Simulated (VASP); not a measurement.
A run of VASP 6.6.1 is set up as follows.

The input INCAR:

```
ALGO = Fast
EDIFF = 1E-6
ENCUT = 520
GGA = PS
ISIF = 2
ISMEAR = 0
LASPH = T
LCHARG = T
LELF = T
LREAL = F
LVHAR = T
LWAVE = F
NBANDS = 12
NELM = 100
PREC = Accurate
SIGMA = 0.15
```

The input KPOINTS:

```
k-points
0
Gamma
  20 20 20
```

The input POSCAR:

```
Ta
1.0
   -1.5800322441      1.6402286350      1.3941943397
    1.5800322441     -1.6402286350      1.3941943397
    1.5800322441      1.6402286350     -1.3941943397
Ta
1
Direct
    0.0000000000      0.0000000000      0.0000000000
```

Potentials or basis: VASP PAW PBE potentials, release 64 (Ta_pv).

The run is started by

```console
$ cat potpaw_PBE.64/Ta_pv/POTCAR > POTCAR
$ mpirun -np 1 vasp_std > vasp.out
```

(1) Predict the pressure.

(2) Predict the band gap on the k mesh.

Results:

(1) 64.1 GPa.

(2) zero (an odd number of electrons rules out a gap without spin polarisation).

Caveat: the cell differs from its parent crystal (normal strain along x -0.0367, normal strain along z -0.1500); the stress differs along the axes, from 51 to 83 GPa; the PAW data sets were made with another functional, which shifts forces and pressure a little; spin-orbit coupling is left out, which moves the levels of the heavy elements.

Time and hardware: the PBEsol single point behind this needed 2.2 min on one MPI rank of Intel Xeon Platinum 8559C (Emerald Rapids). The host was shared with other jobs, which can slow a run.
